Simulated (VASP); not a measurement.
# Rh (Fm-3m) in VASP: a series of runs

Runs on Rh. Level: PBEsol. Tasks: single point, relaxation of cell and atoms.

Everything below comes from runs of VASP 6.6.1. Logs are shortened: lines on timing, memory, paths and dates and some standing lists are left out, and cuts for length are marked.

## (1) The cell of the first run

The structure is cubic, space group Fm-3m (No. 225). Conventional cell: a = 3.780 Å, b = 3.780 Å, c = 3.780 Å, α = 90.00°, β = 90.00°, γ = 90.00°. Within 3.5 Å of Rh (site symmetry m-3m) lie 12 Rh at 2.67 Å.

## (2) Single point, PBEsol

INCAR

```
  PREC = Accurate
  ENCUT = 520
  EDIFF = 1E-6
  ISMEAR = 0
  SIGMA = 0.1
  LREAL = F
  LASPH = T
  NELM = 80
  ALGO = Normal
  ISIF = 2
  LWAVE = F
  LCHARG = F
  GGA = PS
  NBANDS = 14
```

KPOINTS

```
Automatic mesh
0
Gamma
  18 18 18
```

POSCAR

```
Rh
1.0
    0.0000000000      1.8899934105      1.8899934105
    1.8899934105      0.0000000000      1.8899934105
    1.8899934105      1.8899934105      0.0000000000
Rh
1
Direct
    0.0000000000      0.0000000000      0.0000000000
```

Potentials or basis: VASP PAW PBE potentials, release 64 (Rh_pv).

Run with:

```sh
cat potpaw_PBE.64/Rh_pv/POTCAR > POTCAR
mpirun -np 1 vasp_std > vasp.out
```

OUTCAR:

```text
PREC = Accurate
   ENCUT = 520
   EDIFF = 1E-6
   ISMEAR = 0
   LREAL = F
   LASPH = T
   NELM = 80
   ISIF = 2
   GGA = PS

 ion  position               nearest neighbor table
   1  0.000  0.000  0.000-

  LATTYP: Found a face centered cubic cell.
 ALAT       =     3.7799868210

  Lattice vectors:

 A1 = (   0.0000000000,   1.8899934105,   1.8899934105)
 A2 = (   1.8899934105,   0.0000000000,   1.8899934105)
 A3 = (   1.8899934105,   1.8899934105,   0.0000000000)

Analysis of symmetry for initial positions (statically):
=====================================================================
 Subroutine PRICEL returns:
 Original cell was already a primitive cell.

 Routine SETGRP: Setting up the symmetry group for a
 face centered cubic supercell.

 Subroutine GETGRP returns: Found 48 space group operations
 (whereof 48 operations were pure point group operations)
 out of a pool of 48 trial point group operations.

The static configuration has the point symmetry O_h .

Analysis of symmetry for dynamics (positions and initial velocities):
=====================================================================
 Subroutine PRICEL returns:
 Original cell was already a primitive cell.

 Routine SETGRP: Setting up the symmetry group for a
 face centered cubic supercell.

 Subroutine GETGRP returns: Found 48 space group operations
 (whereof 48 operations were pure point group operations)
 out of a pool of 48 trial point group operations.

The dynamic configuration has the point symmetry O_h .

 Subroutine INISYM returns: Found 48 space group operations
 (whereof 48 operations are pure point group operations),
 and found     1 'primitive' translations

----------------------------------------------------------------------------------------

                                     Primitive cell

  volume of cell :      13.5024

  direct lattice vectors                    reciprocal lattice vectors
     0.000000000  1.889993411  1.889993411    -0.264551187  0.264551187  0.264551187
     1.889993411  0.000000000  1.889993411     0.264551187 -0.264551187  0.264551187
     1.889993411  1.889993411  0.000000000     0.264551187  0.264551187 -0.264551187

  length of vectors
     2.672854314  2.672854314  2.672854314     0.458216097  0.458216097  0.458216097

  position of ions in fractional coordinates (direct lattice)
     0.000000000  0.000000000  0.000000000

  ion indices of the primitive-cell ions
   primitive index   ion index
                 1           1

[... 75 lines left out ...]
   IBRION =     -1    ionic relax: 0-MD 1-quasi-New 2-CG
   NFREE  =      0    steps in history (QN), initial steepest desc. (CG)
   ISIF   =      2    stress and relaxation
   ISYM   =      2    0-nonsym 1-usesym 2-fastsym
   POTIM  = 0.5000    time-step for ionic-motion
   TEBEG  =    0.0;   TEEND  =   0.0 temperature during run
   PSTRESS=    0.0 pullay stress
   NELECT =      15.0000    total number of electrons
   NUPDOWN=      -1.0000    fix difference up-down
   EMIN   =  10.00;   EMAX   =-10.00  energy-range for DOS
   EFERMI =   0.00;   METHOD = LEGACY
   ISMEAR =     0;   SIGMA  =   0.10  broadening in eV -4-tet -1-fermi 0-gaus
   EFERMI_NEDOS =   21; number of points for ismear=-14 and -15
   IALGO  =     38    algorithm
   IMIX   =      4    mixing-type and parameters
     AMIX     =   0.40;   BMIX     =  1.00
     AMIX_MAG =   1.60;   BMIX_MAG =  1.00
  volume/ion in A,a.u.               =      13.50        91.12
  Fermi-wavevector in a.u.,A,eV,Ry     =   1.695515  3.204059 39.113634  2.874771
  Thomas-Fermi vector in A             =   2.776545
   LORBIT       =      0    0 simple, 1 ext, 2 COOP (PROOUT), +10 PAW based schemes
   GGA     = PS    functional components
   LHFCALC =     F    Hartree Fock is set to
   AEXX    =    0.0000 exact exchange contribution
   IVDW    =     0    specifies the selected vdW correction
   LEPSILON=     F    determine dielectric tensor
   LRPA    =     F    only Hartree local field effects (RPA)
 non-spin polarized calculation
 Gauss-broadening in eV      SIGMA  =   0.10
  energy-cutoff  :      520.00
  volume of cell :       13.50
 maximum number of plane-waves:       375
   NGX =  9   NGY =  9   NGZ =  9

 number of electron      15.0000006 magnetization

 Free energy of the ion-electron system (eV)
  ---------------------------------------------------
  ext. energy  EPLUGINS =         0.00000000
  ---------------------------------------------------
  free energy    TOTEN  =        -8.14121095 eV

  energy without entropy =       -8.13462152  energy(sigma->0) =       -8.13791624

 E-fermi :  12.0972     XC(G=0): -14.3356

 val. band max:       12.0904815546   @ k =   0.5000   0.2222   0.1111
 cond. band min:      12.1000762439   @ k =   0.5000   0.3889   0.0556
 fundamental gap:      0.0095946893
 Fermi energy:        12.0972025456

 k-point     1 :       0.0000    0.0000    0.0000
  band No.  band energies     occupation
      1     -34.2808      2.00000
      2     -34.2808      2.00000
      3     -34.2808      2.00000
      4       3.9011      2.00000
      5       8.9036      2.00000
      6       8.9036      2.00000
      7       8.9036      2.00000
      8      11.0764      2.00000
      9      11.0764      2.00000
     10      28.0096      0.00000
     11      32.3939      0.00000
     12      33.5631      0.00000
     13      33.5631      0.00000
     14      33.5631      0.00000
[... 377 lines left out ...]
      1     -34.6598      2.00000
      2     -34.3579      2.00000
      3     -34.3238      2.00000
      4       5.7625      2.00000
      5       8.5431      2.00000
      6       9.3085      2.00000
      7       9.3634      2.00000
      8      10.8688      2.00000
      9      11.5740      2.00000
     10      27.6217      0.00000
     11      29.8117      0.00000
     12      32.3952      0.00000
     13      35.1442      0.00000
     14      36.9735      0.00000

 [... further k-points ...]
[... 5 lines left out ...]
  --------------------------------------------------------------------------------------
  -------------------------------------------------------------------------------------
  Total       -0.0079384     -0.0079384     -0.0079384      0.0000000      0.0000000     -0.0000000
  in kB       -0.9419591     -0.9419591     -0.9419591      0.0000000      0.0000000     -0.0000000
  external PRESSURE =      -0.9419591 kB  Pullay stress =       0.0000000 kB

 VOLUME and BASIS-vectors are now :
 -----------------------------------------------------------------------------
  energy-cutoff  :      520.00
  volume of cell :       13.50
      direct lattice vectors                 reciprocal lattice vectors
     0.000000000  1.889993411  1.889993411    -0.264551187  0.264551187  0.264551187
     1.889993411  0.000000000  1.889993411     0.264551187 -0.264551187  0.264551187
     1.889993411  1.889993411  0.000000000     0.264551187  0.264551187 -0.264551187

 POSITION                                       TOTAL-FORCE (eV/Angst)
 -----------------------------------------------------------------------------------
      0.00000      0.00000      0.00000         0.000000      0.000000     -0.000000
 -----------------------------------------------------------------------------------
    total drift:                                0.000000     -0.000000      0.000000

  FREE ENERGIE OF THE ION-ELECTRON SYSTEM (eV)
  ---------------------------------------------------
  free  energy   TOTEN  =        -8.1412109530 eV

  energy  without entropy=       -8.1346215242  energy(sigma->0) =       -8.13791624
```

stdout:

```text
POSCAR found type information on POSCAR Rh
 POSCAR found :  1 types and       1 ions
 scaLAPACK will be used
 -----------------------------------------------------------------------------
|                                                                             |
|                                                                             |
|     You enforced a specific xc type in the INCAR file but a different       |
|     I HOPE YOU KNOW WHAT YOU ARE DOING!                                     |
|                                                                             |
 -----------------------------------------------------------------------------

 LDA part: xc-table for (Slater+PW92), standard interpolation
 POSCAR, INCAR and KPOINTS ok, starting setup
 FFT: planning ... GRIDC
 FFT: planning ... GRID_SOFT
 FFT: planning ... GRID
 WAVECAR not read
 entering main loop
```

Wall time 18 s (1 thread of Intel Xeon Platinum 8488C (Sapphire Rapids), shared host); peak memory 0.15 GiB.

Results:

```yaml
Free_energy: -8.1412 eV
Pressure: -0.1 GPa
```

Levels at points of the mesh, in eV from the Fermi level:
| k point | band 4 | band 5 | band 6 | band 7 | band 8 | band 9 | band 10 | band 11 |
| --- | --- | --- | --- | --- | --- | --- | --- | --- |
| (0.00, 0.00, 0.00) | -8.20 | -3.19 | -3.19 | -3.19 | -1.02 | -1.02 | 15.91 | 20.30 |
| (0.50, 0.00, 0.00) | -6.33 | -3.27 | -3.27 | 0.59 | 0.59 | 0.62 | 8.77 | 15.42 |
| (0.50, 0.50, 0.00) | -6.53 | -6.15 | 0.57 | 1.01 | 1.01 | 3.19 | 12.45 | 13.33 |

Caveat: the PAW data sets were made with another functional, which shifts forces and pressure a little.

## (3) Relaxation of cell and atoms, PBEsol

This run uses another cell than the first one, of 13.54 Å³/atom, 1.002 times its volume.

INCAR

```
ALGO = Normal
EDIFF = 1E-7
EDIFFG = -0.01
ENCUT = 600
GGA = PS
IBRION = 2
ISIF = 3
ISMEAR = 0
LASPH = True
LCHARG = False
LREAL = False
LWAVE = False
NELM = 80
NSW = 80
PREC = Accurate
SIGMA = 0.1
```

KPOINTS

```
k-points
0
Gamma
  18 18 18
```

POSCAR

```
Rh
1.0
    0.0000000000      1.8915455545      1.8915455545
    1.8915455545      0.0000000000      1.8915455545
    1.8915455545      1.8915455545      0.0000000000
Rh
1
Direct
    0.0000000000      0.0000000000      0.0000000000
```

Potentials or basis: VASP PAW PBE potentials, release 64 (Rh_pv).

Run with:

```sh
cat potpaw_PBE.64/Rh_pv/POTCAR > POTCAR
mpirun -np 1 vasp_std > vasp.out
```

Wall time 35 s (1 thread of Intel Xeon Platinum 8488C (Sapphire Rapids), shared host); peak memory 0.17 GiB.

The run converged. Its results:

```
Free energy                            : -8.1416 eV
Relaxed volume                         : 13.49 Å³/atom
Relaxed cell                           : a = 2.672 Å, b = 2.672 Å, c = 2.672 Å, α = 60.00°, β = 60.00°, γ = 60.00°
Space group after relaxing (to 0.05 Å) : Fm-3m (No. 225)
Energy gained by relaxing              : 0.1 meV/atom
Ionic steps                            : 3
Pressure after relaxing                : 0.0 GPa
```

Step by step:
| step | energy change (eV) | largest force (eV/Å) | pressure (GPa) | volume (Å³) |
| --- | --- | --- | --- | --- |
| 1 | 0.0000 | 0.0000 | -0.93 | 13.54 |
| 2 | 0.0007 | 0.0000 | 2.51 | 13.38 |
| 3 | -0.0001 | 0.0000 | 0.01 | 13.49 |

Final structure:
```
Rh
1.0
     0.00000    1.88957    1.88957
     1.88957    0.00000    1.88957
     1.88957    1.88957    0.00000
Rh
1
Direct
  0.00000 0.00000 0.00000
```

Levels at points of the mesh, in eV from the Fermi level:
| k point | band 3 | band 4 | band 5 | band 6 | band 7 | band 8 | band 9 | band 10 | band 11 |
| --- | --- | --- | --- | --- | --- | --- | --- | --- | --- |
| (0.00, 0.00, 0.00) | -46.38 | -8.20 | -3.20 | -3.20 | -3.20 | -1.02 | -1.02 | 15.91 | 20.30 |
| (0.50, 0.00, 0.00) | -46.49 | -6.33 | -3.27 | -3.27 | 0.59 | 0.59 | 0.62 | 8.78 | 15.42 |
| (0.50, 0.50, 0.00) | -46.67 | -6.54 | -6.16 | 0.57 | 1.02 | 1.02 | 3.20 | 12.46 | 13.33 |

Caveat: the PAW data sets were made with another functional, which shifts forces and pressure a little.
